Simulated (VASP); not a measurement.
# Ti5Si10H in VASP: single point with PBE+D3(BJ)

Aim: the single point of Ti5Si10H with PBE+D3(BJ).

Program: VASP 6.6.1. These are calculated values, not measurements. Logs are shortened: lines on timing, memory, paths and dates and some standing lists are left out, and cuts for length are marked.

### 1 The cell of the first run

The cell holds a slab with vacuum, 16 atoms: a = 4.704 Å, b = 4.704 Å, c = 27.461 Å, α = 90.00°, β = 90.00°, γ = 119.56°.

### 2 Single point, PBE+D3(BJ)

INCAR

```
PREC = Accurate
ENCUT = 400
EDIFF = 1E-6
ISMEAR = -5
SIGMA = 0.1
LREAL = False
LASPH = True
NELM = 120
ALGO = Normal
ISIF = 2
LWAVE = False
LCHARG = True
LDIPOL = True
IDIPOL = 3
DIPOL = 0.5 0.5 0.478
GGA = PE
IVDW = 12
LELF = True
LVHAR = True
LVACPOTAV = True
NBANDS = 64
GGA_COMPAT = False
NELMDL = -8
```

KPOINTS

```
Automatic mesh
0
Gamma
  7 7 1
```

POSCAR

```
Ti5Si10H
1.0
    4.7035829134      0.0000000000      0.0000000000
   -2.3206826702      4.0912252649      0.0000000000
    0.0000000000      0.0000000000     27.4614611160
Ti Si H
5 10 1
Direct
    0.5000000000      0.0000000000      0.3095246813
    0.0000000000      0.0000000000      0.3865550065
    0.0000000000      0.5000000000      0.4643997358
    0.5000000000      0.5000000000      0.5423030220
    0.5000000000      0.0000000000      0.6226331078
    0.1634549967      0.3365450033      0.3095246813
    0.8365450033      0.6634549967      0.3095246813
    0.3365450033      0.6634549967      0.3865550065
    0.6634549967      0.3365450033      0.3865550065
    0.6622048125      0.8379868138      0.4643612827
    0.3377951875      0.1620131862      0.4643612827
    0.8307390125      0.1631124358      0.5417911764
    0.1692609875      0.8368875642      0.5417911764
    0.1389111525      0.3243247953      0.6186980712
    0.8610888475      0.6756752047      0.6186980712
    0.5000000000      0.0000000000      0.6861533251
```

Potentials or basis: VASP PAW PBE potentials, release 64 (Ti_sv, Si, H).

The run is started by

```console
> cat potpaw_PBE.64/Ti_sv/POTCAR potpaw_PBE.64/Si/POTCAR potpaw_PBE.64/H/POTCAR > POTCAR
> mpirun -np 1 vasp_std > vasp.out
```

OUTCAR:

```text
PREC = Accurate
   ENCUT = 400
   EDIFF = 1E-6
   ISMEAR = -5
   LREAL = False
   LASPH = True
   NELM = 120
   ISIF = 2
   GGA = PE
   IVDW = 12
   NELMDL = -8
 IVDW          = 12

 ion  position               nearest neighbor table
   1  0.500  0.000  0.310-   8 2.52   9 2.52   6 2.71   7 2.71   6 2.71   7 2.71   6 2.74   7 2.74

   2  0.000  0.000  0.387-   6 2.52   7 2.52  10 2.54  11 2.54   9 2.71   8 2.71   9 2.71   8 2.71
                             8 2.74   9 2.74
   3  0.000  0.500  0.464-  12 2.53  13 2.53   8 2.54   9 2.54  11 2.71  10 2.71  10 2.71  11 2.71
                            10 2.75  11 2.75
   4  0.500  0.500  0.542-  10 2.55  11 2.55  14 2.57  15 2.57  12 2.71  13 2.71  13 2.71  12 2.71
                            13 2.74  12 2.74
   5  0.500  0.000  0.623-  16 1.74  13 2.60  12 2.60  14 2.62  15 2.62  14 2.77  15 2.77  15 2.79
                            14 2.79
   6  0.163  0.337  0.310-   8 2.50   2 2.52   7 2.66   1 2.71   1 2.71   1 2.74   7 2.75   7 2.75

   7  0.837  0.663  0.310-   9 2.50   2 2.52   6 2.66   1 2.71   1 2.71   1 2.74   6 2.75   6 2.75

   8  0.337  0.663  0.387-   6 2.50  10 2.52   1 2.52   3 2.54   9 2.66   2 2.71   2 2.71   2 2.74
                             9 2.75   9 2.75
   9  0.663  0.337  0.387-   7 2.50  11 2.52   1 2.52   3 2.54   8 2.66   2 2.71   2 2.71   2 2.74
                             8 2.75   8 2.75
  10  0.662  0.838  0.464-  12 2.51   8 2.52   2 2.54   4 2.55  11 2.64   3 2.71   3 2.71   3 2.75
                            11 2.76  11 2.77  13 3.14
  11  0.338  0.162  0.464-  13 2.51   9 2.52   2 2.54   4 2.55  10 2.64   3 2.71   3 2.71   3 2.75
                            10 2.76  10 2.77  12 3.14
  12  0.831  0.163  0.542-  14 2.46  10 2.51   3 2.53   5 2.60  13 2.70  13 2.71   4 2.71   4 2.71
                             4 2.74  13 2.76  11 3.14
  13  0.169  0.837  0.542-  15 2.46  11 2.51   3 2.53   5 2.60  12 2.70  12 2.71   4 2.71   4 2.71
                             4 2.74  12 2.76  10 3.14
  14  0.139  0.324  0.619-  12 2.46  15 2.56   4 2.57   5 2.62  15 2.66   5 2.77   5 2.79  15 2.95

  15  0.861  0.676  0.619-  13 2.46  14 2.56   4 2.57   5 2.62  14 2.66   5 2.77   5 2.79  14 2.95

  16  0.500  0.000  0.686-   5 1.74

  LATTYP: Found a base centered orthorhombic cell.
 ALAT       =     4.7345895004
 B/A-ratio  =     1.7169100034
 C/A-ratio  =     5.8001778430

  Lattice vectors:

 A1 = (   4.7035829134,   0.0000000000,   0.0000000000)
 A2 = (  -2.3206826702,   4.0912252649,   0.0000000000)
 A3 = (   0.0000000000,   0.0000000000,  27.4614611160)

Analysis of symmetry for initial positions (statically):
=====================================================================
 Subroutine PRICEL returns:
 Original cell was already a primitive cell.

 Routine SETGRP: Setting up the symmetry group for a
 base centered orthorhombic supercell.

 Subroutine GETGRP returns: Found  2 space group operations
 (whereof  2 operations were pure point group operations)
 out of a pool of  8 trial point group operations.

The static configuration has the point symmetry C_2 .

Analysis of symmetry for dynamics (positions and initial velocities):
=====================================================================
 Subroutine PRICEL returns:
 Original cell was already a primitive cell.

 Routine SETGRP: Setting up the symmetry group for a
 base centered orthorhombic supercell.

 Subroutine GETGRP returns: Found  2 space group operations
 (whereof  2 operations were pure point group operations)
 out of a pool of  8 trial point group operations.

The dynamic configuration has the point symmetry C_2 .

 Subroutine INISYM returns: Found  2 space group operations
 (whereof  2 operations are pure point group operations),
 and found     1 'primitive' translations

----------------------------------------------------------------------------------------

                                     Primitive cell

  volume of cell :     528.4524

  direct lattice vectors                    reciprocal lattice vectors
     4.703582913  0.000000000  0.000000000     0.212603885  0.120596183  0.000000000
    -2.320682670  4.091225265  0.000000000     0.000000000  0.244425554  0.000000000
     0.000000000  0.000000000 27.461461116     0.000000000  0.000000000  0.036414668

  length of vectors
     4.703582913  4.703582913 27.461461116     0.244425554  0.244425554  0.036414668

  position of ions in fractional coordinates (direct lattice)
     0.500000000  0.000000000  0.309524681
     0.000000000  0.000000000  0.386555006
     0.000000000  0.500000000  0.464399736
     0.500000000  0.500000000  0.542303022
     0.500000000  0.000000000  0.622633108
     0.163454997  0.336545003  0.309524681
[... 8 lines left out ...]
     0.861088847  0.675675205  0.618698071
     0.500000000  0.000000000  0.686153325

  ion indices of the primitive-cell ions
   primitive index   ion index
                 1           1
                 2           2
                 3           3
                 4           4
                 5           5
                 6           6
[... 8 lines left out ...]
                15          15
                16          16

----------------------------------------------------------------------------------------

 KPOINTS: Automatic mesh

Automatic generation of k-mesh.
 Grid dimensions read from file:
 generate k-points for:    7    7    1

 Generating k-lattice:

  Cartesian coordinates                     Fractional coordinates (reciprocal lattice)
     0.030371984  0.017228026  0.000000000     0.142857143  0.000000000  0.000000000
     0.000000000  0.034917936  0.000000000     0.000000000  0.142857143  0.000000000
     0.000000000  0.000000000  0.036414668     0.000000000  0.000000000  1.000000000

  Length of vectors
     0.034917936  0.034917936  0.036414668

  Shift w.r.t. Gamma in fractional coordinates (k-lattice)
     0.000000000  0.000000000  0.000000000

 TETIRR: Found    144 inequivalent tetrahedra from      294

 Subroutine IBZKPT returns following result:
 ===========================================

 Found     25 irreducible k-points:

 Following reciprocal coordinates:
            Coordinates               Weight
  0.000000  0.000000  0.000000      1.000000
  0.142857 -0.000000  0.000000      2.000000
  0.000000  0.142857  0.000000      2.000000
  0.285714 -0.000000  0.000000      2.000000
  0.000000  0.285714  0.000000      2.000000
  0.428571 -0.000000  0.000000      2.000000
[... 16 lines left out ...]
 -0.285714  0.285714  0.000000      2.000000
  0.428571  0.428571  0.000000      2.000000
   k-points           NKPTS =     25   k-points in BZ     NKDIM =     25   number of bands    NBANDS=     64
   number of dos      NEDOS =    301   number of ions     NIONS =     16
   total plane-waves  NPLWV = 184320
   dimension x,y,z NGX =    32 NGY =   32 NGZ =  180
   dimension x,y,z NGXF=    64 NGYF=   64 NGZF=  360
   ions per type =               5  10   1
   NGX,Y,Z   is equivalent  to a cutoff of  11.31, 11.31, 10.90 a.u.
   NGXF,Y,Z  is equivalent  to a cutoff of  22.62, 22.62, 21.79 a.u.
 SYSTEM =  unknown system
   PREC   = accura    normal or accurate (medium, high low for compatibility)
   ISTART =      0    job   : 0-new  1-cont  2-samecut
   ICHARG =      2    charge: 1-file 2-atom 10-const
   ISPIN  =      1    spin polarized calculation?
   LNONCOLLINEAR =      F non collinear calculations
   LSORBIT =      F    spin-orbit coupling
   LASPH  =      T    aspherical Exc in radial PAW
   ENCUT  =  400.0 eV  29.40 Ry    5.42 a.u.   7.67  7.67 44.78*2*pi/ulx,y,z
   NELM   =    120;   NELMIN=  2; NELMDL= -8     # of ELM steps
   EDIFF  = 0.1E-05   stopping-criterion for ELM
   LREAL  =      F    real-space projection
   EDIFFG = 0.1E-04   stopping-criterion for IOM
   NSW    =      0    number of steps for IOM
   IBRION =     -1    ionic relax: 0-MD 1-quasi-New 2-CG
   NFREE  =      0    steps in history (QN), initial steepest desc. (CG)
   ISIF   =      2    stress and relaxation
   ISYM   =      2    0-nonsym 1-usesym 2-fastsym
   POTIM  = 0.5000    time-step for ionic-motion
   TEBEG  =    0.0;   TEEND  =   0.0 temperature during run
   PSTRESS=    0.0 pullay stress
   NELECT =     101.0000    total number of electrons
   NUPDOWN=      -1.0000    fix difference up-down
   EMIN   =  10.00;   EMAX   =-10.00  energy-range for DOS
   EFERMI =   0.00;   METHOD = LEGACY
   ISMEAR =    -5;   SIGMA  =   0.10  broadening in eV -4-tet -1-fermi 0-gaus
   EFERMI_NEDOS =   21; number of points for ismear=-14 and -15
   IALGO  =     38    algorithm
   IMIX   =      4    mixing-type and parameters
     AMIX     =   0.40;   BMIX     =  1.00
     AMIX_MAG =   1.60;   BMIX_MAG =  1.00
  volume/ion in A,a.u.               =      33.03       222.89
  Fermi-wavevector in a.u.,A,eV,Ry     =   0.943004  1.782018 12.099059  0.889256
  Thomas-Fermi vector in A             =   2.070668
   LORBIT       =      0    0 simple, 1 ext, 2 COOP (PROOUT), +10 PAW based schemes
   GGA     = PE    functional components
   LHFCALC =     F    Hartree Fock is set to
   AEXX    =    0.0000 exact exchange contribution
   IVDW    =    12    specifies the selected vdW correction
   LEPSILON=     F    determine dielectric tensor
   LRPA    =     F    only Hartree local field effects (RPA)
 non-spin polarized calculation
 Fermi weights with tetrahedron method with Bloechl corrections
  energy-cutoff  :      400.00
  volume of cell :      528.45
 maximum number of plane-waves:      9655
   NGX = 15   NGY = 15   NGZ = 89

 dipolmoment           0.000000      0.000000     -1.057001 electrons x Angstroem

 number of electron     101.0000040 magnetization

 dipolmoment           0.000000      0.000000      0.233519 electrons x Angstroem

 Free energy of the ion-electron system (eV)
  ---------------------------------------------------
  ext. energy  EPLUGINS =         0.00000000
  ---------------------------------------------------
  free energy    TOTEN  =      -100.20624651 eV

  energy without entropy =     -100.20624651  energy(sigma->0) =     -100.20624651

 E-fermi :   1.2024     XC(G=0):  -5.4241

 val. band max:        1.2376361058   @ k =   0.2857   0.4286   0.0000
 cond. band min:       1.1751827971   @ k =   0.0000   0.2857   0.0000
 fundamental gap:     -0.0624533087
 Fermi energy:         1.2023871696

 k-point     1 :       0.0000    0.0000    0.0000
  band No.  band energies     occupation
      1     -55.6574      2.00000
      2     -55.4221      2.00000
      3     -55.1114      2.00000
      4     -55.0955      2.00000
      5     -55.0443      2.00000
      6     -32.1132      2.00000
[... 54 lines left out ...]
     61       4.3081      0.00000
     62       4.3485      0.00000

 k-point     2 :       0.1429   -0.0000    0.0000
  band No.  band energies     occupation
      1     -55.6573      2.00000
      2     -55.4220      2.00000
      3     -55.1111      2.00000
      4     -55.0955      2.00000
      5     -55.0444      2.00000
      6     -32.1135      2.00000
[... 54 lines left out ...]
     61       3.9432      0.00000
     62       4.0357      0.00000

 k-point     3 :       0.0000    0.1429    0.0000
  band No.  band energies     occupation
      1     -55.6573      2.00000
      2     -55.4220      2.00000
      3     -55.1113      2.00000
      4     -55.0953      2.00000
      5     -55.0445      2.00000
      6     -32.1131      2.00000
[... 1354 lines left out ...]
     61       3.5544      0.00000
     62       3.7832      0.00000

 k-point    24 :       0.4286    0.4286    0.0000
  band No.  band energies     occupation
      1     -55.6570      2.00000
      2     -55.4217      2.00000
      3     -55.1103      2.00000
      4     -55.0943      2.00000
      5     -55.0461      2.00000
      6     -32.1148      2.00000
[... 54 lines left out ...]
     61       3.7914      0.00000
     62       3.9558      0.00000

 [... further k-points ...]

 [bands above 62 left out]

------------------------ aborting loop because EDIFF is reached ----------------------------------------

 Edisp (eV)   -6.57801

 E8    (eV) :    -2.9405

  FORCE on cell =-STRESS in cart. coord.  units (eV):
  Direction    XX          YY          ZZ          XY          YZ          ZX
  --------------------------------------------------------------------------------------
  -------------------------------------------------------------------------------------
  Total      -8.22667    -8.40021     1.02423     0.93266     0.00000     0.00000
  in kB     -24.94187   -25.46801     3.10529     2.82765     0.00000     0.00000
  external pressure =      -15.77 kB  Pullay stress =        0.00 kB

 VOLUME and BASIS-vectors are now :
 -----------------------------------------------------------------------------
  energy-cutoff  :      400.00
  volume of cell :      528.45
      direct lattice vectors                 reciprocal lattice vectors
     4.703582913  0.000000000  0.000000000     0.212603885  0.120596183  0.000000000
    -2.320682670  4.091225265  0.000000000     0.000000000  0.244425554  0.000000000
     0.000000000  0.000000000 27.461461116     0.000000000  0.000000000  0.036414668

 POSITION                                       TOTAL-FORCE (eV/Angst)
 -----------------------------------------------------------------------------------
      2.35179      0.00000      8.50000        -0.000000      0.000000     -0.455190
      0.00000      0.00000     10.61537        -0.000000      0.000000      0.294620
     -1.16034      2.04561     12.75310        -0.000000      0.000000      0.005854
      1.19145      2.04561     14.89243        -0.000000      0.000000     -0.011933
      2.35179      0.00000     17.09841        -0.000000      0.000000      0.018392
     -0.01219      1.37688      8.50000         0.011950      0.178181     -0.122529
[... 8 lines left out ...]
      2.48218      2.76434     16.99035        -0.004444      0.004032     -0.001335
      2.35179      0.00000     18.84277        -0.000000      0.000000     -0.002822
 -----------------------------------------------------------------------------------
    total drift:                                0.000000      0.000000     -0.000700

  FREE ENERGIE OF THE ION-ELECTRON SYSTEM (eV)
  ---------------------------------------------------
  free  energy   TOTEN  =      -106.7842596055 eV

  energy  without entropy=     -106.7842596055  energy(sigma->0) =     -106.78425961

 vacuum level on the upper side and lower side of the slab         7.251         5.056
```

It took 43 min on 1 thread of Oxide Virtual Turin-like, shared host; peak memory 0.66 GiB.

Results:

```
Free energy                : -106.7843 eV
Largest force              : 0.455 eV/Å
Band gap on the k mesh     : zero (an odd number of electrons rules out a gap without spin polarisation)
Dispersion energy per atom : -0.411 eV
```

Forces on the atoms (eV/Å):
```
Ti   0.000  0.000 -0.455
Ti   0.000  0.000  0.295
Ti   0.000  0.000  0.006
Ti   0.000  0.000 -0.012
Ti   0.000  0.000  0.018
Si   0.012  0.178 -0.123
Si  -0.012 -0.178 -0.123
Si   0.021 -0.099  0.199
Si  -0.021  0.099  0.199
Si   0.008  0.000 -0.005
Si  -0.008  0.000 -0.005
Si  -0.004 -0.001  0.006
Si   0.004  0.001  0.006
Si   0.004 -0.004 -0.001
Si  -0.004  0.004 -0.001
H    0.000  0.000 -0.003
```

Caveat: an odd number of electrons without spin polarisation forces a metal; a magnetic or distorted state may lie lower; tetrahedron occupations give inexact forces and stress in metals.
